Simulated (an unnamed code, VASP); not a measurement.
# One calculation of Rb3Ag, two programs

The input INCAR:

```
PREC     = Accurate       # precision mode
ENCUT    = 520            # plane-wave cutoff, eV
EDIFF    = 1E-7           # SCF threshold, eV
ISMEAR   = 0              # smearing method
SIGMA    = 0.2            # smearing width, eV
LREAL    = False          # projectors in reciprocal space
LASPH    = True           # aspherical terms in the spheres
NELM     = 80             # most SCF steps
ALGO     = Fast           # electronic algorithm
ISIF     = 2              # what is computed and relaxed
LWAVE    = False          # write WAVECAR
LCHARG   = False          # write CHGCAR
GGA      = PE             # functional
NBANDS   = 48             # bands
```

File KPOINTS:

```
Automatic mesh
0
Gamma
  4 4 2
```

POSCAR

```
Rb3Ag
1.0
    2.5074886920     -4.3430978139      0.0000000000
   -7.5224660759     -4.3430978139      0.0000000000
    0.0000000000      0.0000000000    -12.9130901000
Rb Ag
6 2
Direct
    1.0000000000      0.6666666667      0.1720690000
    0.5000000000      0.1666666667      0.1720690000
    1.0000000000      0.6666666667      0.8279310000
    0.5000000000      0.1666666667      0.8279310000
    0.5000000000      0.8333333333      0.5000000000
    1.0000000000      0.3333333333      0.5000000000
    0.5000000000      0.5000000000      0.0000000000
    1.0000000000      1.0000000000      0.0000000000
```

Input for the unnamed code:

```yaml
crystal:
  lattice:
    - [2.507488692, -4.3430978139, 0.0]
    - [-7.5224660759, -4.3430978139, 0.0]
    - [0.0, 0.0, -12.9130901]
  atoms:
    - { symbol: Rb, position: [1.0, 0.6666666667, 0.172069] }
    - { symbol: Rb, position: [0.5, 0.1666666667, 0.172069] }
    - { symbol: Rb, position: [1.0, 0.6666666667, 0.827931] }
    - { symbol: Rb, position: [0.5, 0.1666666667, 0.827931] }
    - { symbol: Rb, position: [0.5, 0.8333333333, 0.5] }
    - { symbol: Rb, position: [1.0, 0.3333333333, 0.5] }
    - { symbol: Ag, position: [0.5, 0.5, 0.0] }
    - { symbol: Ag, position: [1.0, 1.0, 0.0] }
basis:
  ecutwfc: 420
kpoints:
  mp_grid: { grid: [4, 4, 2] }
hamiltonian:
  xc: pbe
scf:
  occupations: { method: gaussian, width: 0.2 }
  lower_state_search: "off"
output:
  forces: true
  stress: true
  eigenvalues: true
```

Alike in both runs: task single point; functional PBE; k mesh 4 × 4 × 2; occupations gaussian, width 0.2 eV; no spin polarisation.

|  | VASP | unnamed code |
| --- | --- | --- |
| version | VASP 6.6.1 | unnamed code |
| potentials or method | VASP PAW PBE potentials, release 64 (Rb_sv, Ag) | scalar-relativistic, plane waves, PAW |
| plane-wave cutoff (eV) | 520 | 420 |
| valence electrons in the cell | 76 | 92 |

The unnamed code gave:

| Item | Value |
| --- | --- |
| gap on the k mesh at the Fermi level (eV) | none |
| pressure (GPa) | 0.0 |
| traceless stress, the component that is largest in VASP (GPa) | -0.06 |
| rms of the force components (eV/Å) | 0.006 |

Question: What did VASP give for the same quantities?

Answer: gap on the k mesh at the Fermi level (eV): none; pressure (GPa): 0.0; traceless stress, the component that is largest in VASP (GPa): -0.06; rms of the force components (eV/Å): 0.005.

Atom by atom the forces differ by 0.001 eV/Å (rms over components). A gap of «none» marks a metal or a gap that the smearing closes. VASP's potentials hold 76 valence electrons a cell and the unnamed code's 92, so a difference there can come from the potentials and not from the codes.

Cost of the runs:

|  | unnamed code | VASP |
| --- | --- | --- |
| wall time | 34 s | not given |
| run on | 1 thread | 1 core |
| processor | Intel Xeon Platinum 8259CL (Skylake/Cascade Lake) | virtual AMD Turin |
| launch command | `dft run input.yaml --threads 1 --pin off --max-ram 3072MiB --backend cpu --events-out ev --progress --plain --runs-dir out` | `mpirun -np 1 vasp_std > vasp.out` |

Each time is that of a single run on a host shared with other jobs, which can slow it. A time includes anything else that the run computed. The unnamed code was a development build.
